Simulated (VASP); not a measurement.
Write the native input for VASP 6.6.1 that does the following.

* Task: relaxation of cell and atoms
* Functional: PBE
* Potentials or basis: VASP PAW PBE potentials, release 64 (Nd_3, Si, I), 4f in core
* Cutoff: 500 eV
* k mesh: 12 × 12 × 4
* Occupations: gaussian, width 0.1 eV
* Spin: no spin polarisation
* Dipole correction: no
* Further INCAR settings: ALGO = Normal; EDIFF = 1e-07; IBRION = 2; EDIFFG = -0.01; NSW = 100; ISIF = 3

The structure of Nd3Si2I lies in POSCAR:

```
Nd3Si2I
1.0
    4.3103942457      0.0000000000      0.0000000000
   -2.1551971229      3.7329109171      0.0000000000
    0.0000000000      0.0000000000     11.2482526773
Nd Si I
3 2 1
Direct
    0.3333333333      0.6666666667      0.2094013680
    0.0000000000      0.0000000000      0.5000000000
    0.6666666667      0.3333333333      0.7905986320
    0.3333333333      0.6666666667      0.6577796018
    0.6666666667      0.3333333333      0.3422203982
    0.0000000000      0.0000000000      0.0000000000
```

The cell was generated, and may not be a known phase.

One way to write it, as run:

INCAR

```
PREC = Accurate
ENCUT = 500
EDIFF = 1E-7
ISMEAR = 0
SIGMA = 0.1
LREAL = False
LASPH = True
NELM = 200
ALGO = Normal
ISIF = 3
LWAVE = False
LCHARG = False
GGA = PE
IBRION = 2
NSW = 100
EDIFFG = -0.01
GGA_COMPAT = False
NELMIN = 4
LMAXMIX = 6
```

KPOINTS

```
regular mesh
0
Gamma
  12 12 4
```

Potentials or basis: VASP PAW PBE potentials, release 64 (Nd_3, Si, I), 4f in core.

Run with:

```sh
$ cat potpaw_PBE.64/Nd_3/POTCAR potpaw_PBE.64/Si/POTCAR potpaw_PBE.64/I/POTCAR > POTCAR
$ mpirun -np 1 vasp_std > vasp.out
```

Results of the run:

```json
{
  "Relaxed volume": "30.26 Å³/atom",
  "Relaxed cell": "a = 4.315 Å, b = 4.315 Å, c = 11.258 Å, α = 90.00°, β = 90.00°, γ = 120.00°",
  "Space group after relaxing (to 0.1 Å)": "P-3m1 (No. 164)",
  "Energy gained by relaxing": "0.1 meV/atom",
  "Ionic steps": "3",
  "Pressure after relaxing": "0.0 GPa",
  "Largest force after relaxing": "0.009 eV/Å",
  "Band gap on the k mesh": "zero (bands 24 and 25 overlap by 0.21 eV)"
}
```

Caveat: spin-orbit coupling is left out, which moves the levels of the heavy elements; the 4f electrons are frozen in the core, so they carry no moment and show no levels; the run has no spin polarisation.

Wall time 6.4 min on 1 thread of Intel(R) Xeon(R) 6975P-C (Granite Rapids), with other jobs on the host, peak memory 0.51 GiB.
